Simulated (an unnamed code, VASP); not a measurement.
**Two plane-wave programs on NiTe2**

```
CELL_PARAMETERS angstrom
3.79644 0.00000 0.00000
-1.89822 3.28781 0.00000
0.00000 0.00000 5.11211
ATOMIC_POSITIONS crystal
Ni 0.00000 0.00000 0.00000
Te 0.33333 0.66667 0.25177
Te 0.66667 0.33333 0.74823
```

Alike in both runs: functional LDA; k mesh 12 × 12 × 8; occupations gaussian, width 0.1 eV; no spin polarisation.

The unnamed code relaxed the structure, and its values are those at the end. VASP's run is a single point on that final structure, the one shown.

```csv
,VASP,unnamed code
version,VASP 6.6.1,unnamed code
potentials or method,"VASP PAW LDA potentials, release 64 (Ni, Te)","scalar-relativistic, plane waves, PAW"
plane-wave cutoff (eV),520,420
valence electrons in the cell,22,50
```

```tsv
	VASP	unnamed code	unnamed code less VASP
gap on the k mesh at the Fermi level (eV)	none	none	-
pressure (GPa)	0.1	0.0	-0.06
rms of the force components (eV/Å)	0.012	0.000	-0.0117
```

LDA's correlation is that of Perdew and Zunger in VASP and of Perdew and Wang (1992) in the unnamed code. A gap of «none» marks a metal or a gap that the smearing closes. VASP's potentials hold 22 valence electrons a cell and the unnamed code's 50, so a difference there can come from the potentials and not from the codes.

Neither program's run includes spin-orbit coupling.

Time and hardware:

|  | unnamed code | VASP |
| --- | --- | --- |
| wall time | 81 s | not given |
| run on | 1 thread | 1 core |
| processor | Arm Neoverse V1 | AMD EPYC 9R45 (Zen 5) |
| launch command | `dft run input.yaml --threads 1 --pin off --max-ram 2560MiB --backend cpu --events-out ev --progress --plain --runs-dir out` | `mpirun -np 1 vasp_std > vasp.out` |

Each run was timed once on a shared host, so it is rough. The unnamed code's time covers its whole relaxation, of 6 steps. The unnamed code was a development build.
